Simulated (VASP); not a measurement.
# Sn2SbBr (P-6m2) in VASP: further runs

Runs on Sn2SbBr. Level: PBE. Tasks: single point.

Everything below comes from runs of VASP 6.6.1. Logs are shortened: lines on timing, memory, paths and dates and some standing lists are left out, and cuts for length are marked.

## (1) The cell of the first run

Symmetry: P-6m2, No. 187, hexagonal system. Conventional cell: a = 3.520 Å, b = 3.520 Å, c = 10.794 Å, α = 90.00°, β = 90.00°, γ = 120.00°. Within 3.9 Å of Sn (site symmetry 3m) lie 1 Sb at 2.94 Å and 3 Br at 3.19 Å and 6 Sn at 3.52 Å. Within 3.9 Å of Sb (site symmetry -6m2) lie 2 Sn at 2.94 Å and 6 Sb at 3.52 Å. Br (site symmetry -6m2) has 6 Sn at 3.19 Å and 6 Br at 3.52 Å within 4.2 Å.

The cell was generated, and may not be a known phase.

## (2) Single point, PBE

INCAR reads:

```
SYSTEM = Sn2SbBr
  ALGO = Normal
  EDIFF = 1E-6
  ENCUT = 500
  GGA = PE
  GGA_COMPAT = .FALSE.
  ISIF = 2
  ISMEAR = 0
  LASPH = .TRUE.
  LCHARG = .TRUE.
  LELF = .TRUE.
  LREAL = .FALSE.
  LVHAR = .TRUE.
  LWAVE = .FALSE.
  NBANDS = 28
  NELM = 120
  PREC = Accurate
  SIGMA = 0.15
```

KPOINTS reads:

```
k-points
0
G
  4 4 2
  0 0 0
```

POSCAR reads:

```
Sn2SbBr
1.0
    3.5202978720      0.0000000000      0.0000000000
   -1.7601489360      3.0486673860      0.0000000000
    0.0000000000      0.0000000000     10.7942495478
Sn Sb Br
2 1 1
Direct
    0.3333333333      0.6666666667      0.7272707603
    0.3333333333      0.6666666667      0.2727292397
    0.3333333333      0.6666666667      0.0000000000
    0.6666666667      0.3333333333      0.5000000000
```

Potentials or basis: VASP PAW PBE potentials, release 64 (Sn_d, Sb, Br).

Command:

```
$ cat potpaw_PBE.64/Sn_d/POTCAR potpaw_PBE.64/Sb/POTCAR potpaw_PBE.64/Br/POTCAR > POTCAR
$ mpirun -np 1 vasp_std > vasp.out
```

OUTCAR:

```text
SYSTEM = Sn2SbBr
   EDIFF = 1E-6
   ENCUT = 500
   GGA = PE
   ISIF = 2
   ISMEAR = 0
   LASPH = .TRUE.
   LREAL = .FALSE.
   NELM = 120
   PREC = Accurate

 ion  position               nearest neighbor table
   1  0.333  0.667  0.727-   3 2.94   4 3.19   4 3.19   4 3.19
   2  0.333  0.667  0.273-   3 2.94   4 3.19   4 3.19   4 3.19
   3  0.333  0.667  0.000-   1 2.94   2 2.94
   4  0.667  0.333  0.500-   1 3.19   2 3.19   1 3.19   2 3.19   1 3.19   2 3.19

  LATTYP: Found a hexagonal cell.
 ALAT       =     3.5202978720
 C/A-ratio  =     3.0662886893

  Lattice vectors:

 A1 = (   3.5202978720,   0.0000000000,   0.0000000000)
 A2 = (  -1.7601489360,   3.0486673860,   0.0000000000)
 A3 = (   0.0000000000,   0.0000000000,  10.7942495478)

Analysis of symmetry for initial positions (statically):
=====================================================================
 Subroutine PRICEL returns:
 Original cell was already a primitive cell.

 Routine SETGRP: Setting up the symmetry group for a
 hexagonal supercell.

 Subroutine GETGRP returns: Found 12 space group operations
 (whereof 12 operations were pure point group operations)
 out of a pool of 24 trial point group operations.

The static configuration has the point symmetry D_3h.

Analysis of symmetry for dynamics (positions and initial velocities):
=====================================================================
 Subroutine PRICEL returns:
 Original cell was already a primitive cell.

 Routine SETGRP: Setting up the symmetry group for a
 hexagonal supercell.

 Subroutine GETGRP returns: Found 12 space group operations
 (whereof 12 operations were pure point group operations)
 out of a pool of 24 trial point group operations.

The dynamic configuration has the point symmetry D_3h.

 Subroutine INISYM returns: Found 12 space group operations
 (whereof 12 operations are pure point group operations),
 and found     1 'primitive' translations

----------------------------------------------------------------------------------------

                                     Primitive cell

  volume of cell :     115.8462

  direct lattice vectors                    reciprocal lattice vectors
     3.520297872  0.000000000  0.000000000     0.284066871  0.164006084  0.000000000
    -1.760148936  3.048667386  0.000000000     0.000000000  0.328012168  0.000000000
     0.000000000  0.000000000 10.794249548     0.000000000  0.000000000  0.092641920

  length of vectors
     3.520297872  3.520297872 10.794249548     0.328012168  0.328012168  0.092641920

  position of ions in fractional coordinates (direct lattice)
     0.333333333  0.666666667  0.727270760
     0.333333333  0.666666667  0.272729240
     0.333333333  0.666666667  0.000000000
     0.666666667  0.333333333  0.500000000

  ion indices of the primitive-cell ions
   primitive index   ion index
                 1           1
                 2           2
                 3           3
                 4           4

----------------------------------------------------------------------------------------

 KPOINTS: k-points

Automatic generation of k-mesh.
 Grid dimensions read from file:
 generate k-points for:    4    4    2

 Generating k-lattice:

  Cartesian coordinates                     Fractional coordinates (reciprocal lattice)
     0.071016718  0.041001521  0.000000000     0.250000000 -0.000000000  0.000000000
     0.000000000  0.082003042  0.000000000     0.000000000  0.250000000  0.000000000
     0.000000000  0.000000000  0.046320960     0.000000000  0.000000000  0.500000000

  Length of vectors
     0.082003042  0.082003042  0.046320960

  Shift w.r.t. Gamma in fractional coordinates (k-lattice)
     0.000000000  0.000000000  0.000000000

 Subroutine IBZKPT returns following result:
 ===========================================

 Found      8 irreducible k-points:

 Following reciprocal coordinates:
            Coordinates               Weight
  0.000000  0.000000  0.000000      1.000000
  0.250000  0.000000  0.000000      6.000000
  0.500000  0.000000  0.000000      3.000000
  0.250000  0.250000  0.000000      6.000000
  0.000000  0.000000  0.500000      1.000000
  0.250000  0.000000  0.500000      6.000000
  0.500000  0.000000  0.500000      3.000000
  0.250000  0.250000  0.500000      6.000000
   k-points           NKPTS =      8   k-points in BZ     NKDIM =      8   number of bands    NBANDS=     28
   number of dos      NEDOS =    301   number of ions     NIONS =      4
   total plane-waves  NPLWV =  62720
   dimension x,y,z NGX =    28 NGY =   28 NGZ =   80
   dimension x,y,z NGXF=    56 NGYF=   56 NGZF=  160
   ions per type =               2   1   1
   NGX,Y,Z   is equivalent  to a cutoff of  13.22, 13.22, 12.32 a.u.
   NGXF,Y,Z  is equivalent  to a cutoff of  26.45, 26.45, 24.64 a.u.
 SYSTEM =  Sn2SbBr
   PREC   = accura    normal or accurate (medium, high low for compatibility)
   ISTART =      0    job   : 0-new  1-cont  2-samecut
   ICHARG =      2    charge: 1-file 2-atom 10-const
   ISPIN  =      1    spin polarized calculation?
   LNONCOLLINEAR =      F non collinear calculations
   LSORBIT =      F    spin-orbit coupling
   LASPH  =      T    aspherical Exc in radial PAW
   ENCUT  =  500.0 eV  36.75 Ry    6.06 a.u.   6.42  6.42 19.68*2*pi/ulx,y,z
   NELM   =    120;   NELMIN=  2; NELMDL= -5     # of ELM steps
   EDIFF  = 0.1E-05   stopping-criterion for ELM
   LREAL  =      F    real-space projection
   EDIFFG = 0.1E-04   stopping-criterion for IOM
   NSW    =      0    number of steps for IOM
   IBRION =     -1    ionic relax: 0-MD 1-quasi-New 2-CG
   NFREE  =      0    steps in history (QN), initial steepest desc. (CG)
   ISIF   =      2    stress and relaxation
   ISYM   =      2    0-nonsym 1-usesym 2-fastsym
   POTIM  = 0.5000    time-step for ionic-motion
   TEBEG  =    0.0;   TEEND  =   0.0 temperature during run
   PSTRESS=    0.0 pullay stress
   NELECT =      40.0000    total number of electrons
   NUPDOWN=      -1.0000    fix difference up-down
   EMIN   =  10.00;   EMAX   =-10.00  energy-range for DOS
   EFERMI =   0.00;   METHOD = LEGACY
   ISMEAR =     0;   SIGMA  =   0.15  broadening in eV -4-tet -1-fermi 0-gaus
   EFERMI_NEDOS =   21; number of points for ismear=-14 and -15
   IALGO  =     38    algorithm
   IMIX   =      4    mixing-type and parameters
     AMIX     =   0.40;   BMIX     =  1.00
     AMIX_MAG =   1.60;   BMIX_MAG =  1.00
  volume/ion in A,a.u.               =      28.96       195.44
  Fermi-wavevector in a.u.,A,eV,Ry     =   1.148508  2.170366 17.947059  1.319072
  Thomas-Fermi vector in A             =   2.285183
   LORBIT       =      0    0 simple, 1 ext, 2 COOP (PROOUT), +10 PAW based schemes
   GGA     = PE    functional components
   LHFCALC =     F    Hartree Fock is set to
   AEXX    =    0.0000 exact exchange contribution
   IVDW    =     0    specifies the selected vdW correction
   LEPSILON=     F    determine dielectric tensor
   LRPA    =     F    only Hartree local field effects (RPA)
 non-spin polarized calculation
 Gauss-broadening in eV      SIGMA  =   0.15
  energy-cutoff  :      500.00
  volume of cell :      115.85
 maximum number of plane-waves:      2967
 NGX is ok and might be reduce to    28

 number of electron      39.9999990 magnetization

 Free energy of the ion-electron system (eV)
  ---------------------------------------------------
  ext. energy  EPLUGINS =         0.00000000
  ---------------------------------------------------
  free energy    TOTEN  =       -13.30301829 eV

  energy without entropy =      -13.26957428  energy(sigma->0) =      -13.28629629

 E-fermi :   5.8747     XC(G=0):  -9.6871

 val. band max:        5.8694351860   @ k =   0.2500   0.2500   0.5000
 cond. band min:       5.9605873844   @ k =   0.2500   0.2500   0.0000
 fundamental gap:      0.0911521984
 Fermi energy:         5.8747375167

 k-point     1 :       0.0000    0.0000    0.0000
  band No.  band energies     occupation
      1     -15.6926      2.00000
      2     -15.6898      2.00000
      3     -15.6766      2.00000
      4     -15.6766      2.00000
      5     -15.6765      2.00000
      6     -15.6765      2.00000
[... 20 lines left out ...]
     27      12.2592      0.00000
     28      14.0912      0.00000

 k-point     2 :       0.2500    0.0000    0.0000
  band No.  band energies     occupation
      1     -15.6949      2.00000
      2     -15.6943      2.00000
      3     -15.6532      2.00000
      4     -15.6512      2.00000
      5     -15.6391      2.00000
      6     -15.6369      2.00000
[... 20 lines left out ...]
     27      12.2248      0.00000
     28      13.0792      0.00000

 k-point     3 :       0.5000    0.0000    0.0000
  band No.  band energies     occupation
      1     -15.7091      2.00000
      2     -15.7087      2.00000
      3     -15.6625      2.00000
      4     -15.6588      2.00000
      5     -15.6261      2.00000
      6     -15.6253      2.00000
[... 20 lines left out ...]
     27      11.3099      0.00000
     28      11.5484      0.00000

 k-point     4 :       0.2500    0.2500    0.0000
  band No.  band energies     occupation
      1     -15.6628      2.00000
      2     -15.6622      2.00000
      3     -15.6533      2.00000
      4     -15.6505      2.00000
      5     -15.6492      2.00000
      6     -15.6480      2.00000
[... 20 lines left out ...]
     27      11.4760      0.00000
     28      13.3380      0.00000

 k-point     5 :       0.0000    0.0000    0.5000
  band No.  band energies     occupation
      1     -15.6925      2.00000
      2     -15.6899      2.00000
      3     -15.6766      2.00000
      4     -15.6766      2.00000
      5     -15.6765      2.00000
      6     -15.6765      2.00000
[... 20 lines left out ...]
     27      12.9460      0.00000
     28      13.9771      0.00000

 k-point     6 :       0.2500    0.0000    0.5000
  band No.  band energies     occupation
      1     -15.6949      2.00000
      2     -15.6942      2.00000
      3     -15.6532      2.00000
      4     -15.6512      2.00000
      5     -15.6388      2.00000
      6     -15.6372      2.00000
[... 20 lines left out ...]
     27      12.5126      0.00000
     28      12.6001      0.00000

 k-point     7 :       0.5000    0.0000    0.5000
  band No.  band energies     occupation
      1     -15.7092      2.00000
      2     -15.7086      2.00000
      3     -15.6621      2.00000
      4     -15.6591      2.00000
      5     -15.6258      2.00000
      6     -15.6255      2.00000
[... 20 lines left out ...]
     27      11.1302      0.00000
     28      11.5889      0.00000

 k-point     8 :       0.2500    0.2500    0.5000
  band No.  band energies     occupation
      1     -15.6628      2.00000
      2     -15.6622      2.00000
      3     -15.6530      2.00000
      4     -15.6508      2.00000
      5     -15.6493      2.00000
      6     -15.6479      2.00000
[... 20 lines left out ...]
     27      12.3161      0.00000
     28      13.2090      0.00000

------------------------ aborting loop because EDIFF is reached ----------------------------------------

  FORCE on cell =-STRESS in cart. coord.  units (eV):
  Direction    XX          YY          ZZ          XY          YZ          ZX
  --------------------------------------------------------------------------------------
  -------------------------------------------------------------------------------------
  Total       -0.0543888     -0.0543888      0.0315642     -0.0000000      0.0000000      0.0000000
  in kB       -0.7522090     -0.7522090      0.4365400     -0.0000000      0.0000000      0.0000000
  external PRESSURE =      -0.3559593 kB  Pullay stress =       0.0000000 kB

 VOLUME and BASIS-vectors are now :
 -----------------------------------------------------------------------------
  energy-cutoff  :      500.00
  volume of cell :      115.85
      direct lattice vectors                 reciprocal lattice vectors
     3.520297872  0.000000000  0.000000000     0.284066871  0.164006084  0.000000000
    -1.760148936  3.048667386  0.000000000     0.000000000  0.328012168  0.000000000
     0.000000000  0.000000000 10.794249548     0.000000000  0.000000000  0.092641920

 POSITION                                       TOTAL-FORCE (eV/Angst)
 -----------------------------------------------------------------------------------
     -0.00000      2.03244      7.85034        -0.000000     -0.000000      0.051965
     -0.00000      2.03244      2.94391        -0.000000      0.000000     -0.051965
     -0.00000      2.03244      0.00000        -0.000000      0.000000      0.000000
      1.76015      1.01622      5.39712         0.000000     -0.000000      0.000000
 -----------------------------------------------------------------------------------
    total drift:                               -0.000000      0.000000     -0.000000

  FREE ENERGIE OF THE ION-ELECTRON SYSTEM (eV)
  ---------------------------------------------------
  free  energy   TOTEN  =       -13.3030182860 eV

  energy  without entropy=      -13.2695742842  energy(sigma->0) =      -13.28629629
```

Wall time 30 s (1 thread of Intel Xeon 8481C, shared host); peak memory 0.25 GiB.

Results:

```
Free energy            : -13.3030 eV
Pressure               : 0.0 GPa
Largest force          : 0.052 eV/Å
Band gap on the k mesh : zero (bands 20 and 21 overlap by 4.66 eV)
```

Forces in eV/Å, atoms in the order of the input:
```
Sn   0.000  0.000  0.052
Sn   0.000  0.000 -0.052
Sb   0.000  0.000  0.000
Br   0.000  0.000  0.000
```

Stress tensor (GPa, compression positive):
```
-0.08  0.00  0.00
 0.00 -0.08  0.00
 0.00  0.00  0.04
```

Caveat: the k points lie up to 0.52 Å⁻¹ apart, too coarse for converged energies and pressures of a metal; spin-orbit coupling is left out, which moves the levels of the heavy elements.

## (3) Single point, PBE

This run uses another cell than the first one, of 36.07 Å³/atom.

INCAR reads:

```
PREC     = Accurate       # precision mode
ENCUT    = 500            # plane-wave cutoff, eV
EDIFF    = 1E-6           # SCF threshold, eV
ISMEAR   = 0              # smearing method
SIGMA    = 0.15           # smearing width, eV
LREAL    = F              # projectors in reciprocal space
LASPH    = T              # aspherical terms in the spheres
NELM     = 120            # most SCF steps
ALGO     = Normal         # electronic algorithm
ISIF     = 2              # what is computed and relaxed
LWAVE    = F              # write WAVECAR
LCHARG   = F              # write CHGCAR
GGA      = PE             # functional
NBANDS   = 28             # bands
GGA_COMPAT= F
```

KPOINTS reads:

```
regular mesh
0
Gamma
  3 3 3
```

POSCAR reads:

```
Sn2SbBr
1.0
    5.1569867361      0.0000000000      0.0000000000
   -2.5784933680      4.4660815204      0.0000000000
    0.0000000000      0.0000000000      6.2642395645
Sn Sb Br
2 1 1
Direct
    0.6666666667      0.3333333333      0.0000000000
    0.3333333333      0.6666666667      0.5000000000
    0.3333333333      0.6666666667      0.0000000000
    0.0000000000      0.0000000000      0.5000000000
```

Potentials or basis: VASP PAW PBE potentials, release 64 (Sn_d, Sb, Br).

Command:

```
$ cat potpaw_PBE.64/Sn_d/POTCAR potpaw_PBE.64/Sb/POTCAR potpaw_PBE.64/Br/POTCAR > POTCAR
$ mpirun -np 1 vasp_std > vasp.out
```

It took 61 s on 1 thread of Intel Xeon 8481C, shared host; peak memory 0.26 GiB.

The run converged. Its results:

* Free energy: -13.6031 eV
* Pressure: 0.6 GPa
* Band gap on the k mesh: 0.04 eV (least direct gap 0.53 eV)

Stress tensor (GPa, compression positive):
```
0.63 0.00 0.00
0.00 0.63 0.00
0.00 0.00 0.52
```

Levels at points of the mesh, in eV from the valence-band top:
```
           k point  band 18  band 19  band 20  band 21  band 22  band 23
(0.00, 0.00, 0.00)    -2.09    -2.01    -2.01     1.42     1.42     1.68
```

Caveat: the k points lie up to 0.47 Å⁻¹ apart; the smearing spreads over this small gap; semilocal functionals underestimate gaps, and a narrow one can read as zero; spin-orbit coupling is left out, which moves the levels of the heavy elements. A k mesh can miss the band edges.

The gap in the log of VASP goes by the Fermi energy; the results here count the filled bands.